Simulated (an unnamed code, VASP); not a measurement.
## One calculation of SiC, two programs

```xyz
32
Lattice="6.1879 0.0000 0.0000 -3.0940 5.3589 0.0000 0.0000 0.0000 10.1288" Properties=species:S:1:pos:R:3 pbc="T T T"
Si    1.5574    0.8882    9.4966
Si   -0.0095    1.7929    4.4322
Si    0.0102   -0.0072    6.9644
Si   -0.0114    0.0052    1.9000
Si    0.0104    3.5676    9.4966
Si   -1.5565    4.4723    4.4322
Si   -1.5368    2.6722    6.9644
Si   -1.5584    2.6847    1.9000
Si    4.6514    0.8882    9.4966
Si    3.0844    1.7929    4.4322
Si    3.1042   -0.0072    6.9644
Si    3.0826    0.0052    1.9000
Si    3.1044    3.5676    9.4966
Si    1.5374    4.4723    4.4322
Si    1.5572    2.6722    6.9644
Si    1.5356    2.6847    1.9000
C     1.5647    0.8819    7.5978
C    -0.0187    1.7960    2.5335
C    -0.0028    0.0029    5.0715
C     0.0039   -0.0009    0.0072
C     0.0178    3.5613    7.5978
C    -1.5656    4.4755    2.5335
C    -1.5498    2.6824    5.0715
C    -1.5430    2.6785    0.0072
C     4.6587    0.8819    7.5978
C     3.0753    1.7960    2.5335
C     3.0912    0.0029    5.0715
C     3.0979   -0.0009    0.0072
C     3.1117    3.5613    7.5978
C     1.5283    4.4755    2.5335
C     1.5442    2.6824    5.0715
C     1.5509    2.6785    0.0072
```

Alike in both runs: task single point; functional PBE; k mesh 1 × 1 × 1; occupations fermi-dirac, width 0.01 eV; no spin polarisation.

|  | VASP | unnamed code |
| --- | --- | --- |
| version | VASP 6.6.1 | unnamed code |
| potentials or method | VASP PAW PBE potentials, release 64 (Si, C) | plane-wave PAW DFT |
| plane-wave cutoff (eV) | 600 | 420 |
| valence electrons in the cell | 128 | 128 |

|  | VASP | unnamed code | unnamed code less VASP |
| --- | --- | --- | --- |
| gap on the k mesh at the Fermi level (eV) | 1.96 | 1.96 | +0.001 |
| rms of the force components (eV/Å) | 0.228 | 0.226 | -0.0027 |

The k mesh is coarse, so the values compare programs but aren't converged.

Time and hardware:

- unnamed code: 2 s of wall time on 1 NVIDIA H100 GPU, with 2 threads of an AMD EPYC 7R13 (Zen 3).

Each run was timed once on a host shared with other jobs, which can slow it. A run may also have computed things that aren't shown. The unnamed code was a development build. These times show the scale of the cost.
